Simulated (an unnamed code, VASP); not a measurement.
**One calculation of Br, two programs**

```
Br
1.0
     9.00000    0.00000    0.00000
     0.00000   10.50000    0.00000
     0.00000    0.00000   11.40000
Br
2
Direct
  0.50000 0.55738 0.58622
  0.50000 0.44262 0.41378
```

Alike in both runs: functional PBE; dispersion D3(BJ); k mesh 1 × 1 × 1; occupations gaussian, width 0.01 eV; no spin polarisation.

The unnamed code relaxed the structure, and its values are those at the end. VASP's run is a single point on that final structure, the one shown.

```csv
,VASP,unnamed code
version,VASP 6.6.1,unnamed code
potentials or method,"VASP PAW PBE potentials, release 64 (Br)","scalar-relativistic, plane waves, PAW"
plane-wave cutoff (eV),520,420
valence electrons in the cell,14,14
```

|  | VASP | unnamed code | unnamed code less VASP |
| --- | --- | --- | --- |
| gap on the k mesh at the Fermi level (eV) | 2.21 | 2.21 | -0.001 |
| rms of the force components (eV/Å) | 0.005 | 0.002 | -0.0036 |

Cost of the runs:

|  | unnamed code | VASP |
| --- | --- | --- |
| wall time | 5.5 s | not given |
| run on | 2 threads | 1 core |
| processor | Arm Neoverse V1 | Intel Xeon 6975P-C (Granite Rapids) |
| launch command | `dft run input.yaml --threads 2 --pin off --max-ram 5120MiB --backend cpu --events-out ev --progress --plain --runs-dir out` | `mpirun -np 1 vasp_gam > vasp.out` |

Each run was timed once on a host shared with other jobs, which can slow it. The unnamed code's time covers its whole relaxation, of 4 steps. The unnamed code was a development build.
